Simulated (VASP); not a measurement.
Set up this calculation in VASP 6.6.1, as the native input.

* Task: single point
* Functional: LDA
* Potentials or basis: VASP PAW LDA potentials, release 64 (Ni)
* Cutoff: 600 eV
* k mesh: 16 × 16 × 16
* Occupations: methfessel-paxton, width 0.03 eV
* Spin: no spin polarisation
* Dipole correction: no
* Further INCAR settings: ALGO = Normal; EDIFF = 1e-06; NBANDS = 11

The structure of Ni lies in POSCAR:

```
Ni
1.0
    0.0000000000      1.7104399105      1.7104399105
    1.7104399105      0.0000000000      1.7104399105
    1.7104399105      1.7104399105      0.0000000000
Ni
1
Direct
    0.0000000000      0.0000000000      0.0000000000
```

These files were run (other wordings do the same):

INCAR

```
PREC = Accurate
ENCUT = 600
EDIFF = 1E-6
ISMEAR = 1
SIGMA = 0.03
LREAL = False
LASPH = True
NELM = 120
ALGO = Normal
ISIF = 2
LWAVE = False
LCHARG = False
NBANDS = 11
GGA_COMPAT = False
```

KPOINTS

```
Automatic mesh
0
Gamma
  16 16 16
```

Potentials or basis: VASP PAW LDA potentials, release 64 (Ni).

The run is started by

```sh
$ cat potpaw_LDA.64/Ni/POTCAR > POTCAR
$ mpirun -np 1 vasp_std > vasp.out
```

It gave:

```yaml
Pressure: -0.8 GPa
Band_gap_on_the_k_mesh: zero (band 5 reaches 10.33 eV, above the bottom of band 6 at 9.25 eV)
```

Caveat: the run has no spin polarisation.

Run time: 13 s on 1 thread of Intel Xeon 6975P-C (shared host), peak memory 0.13 GiB.
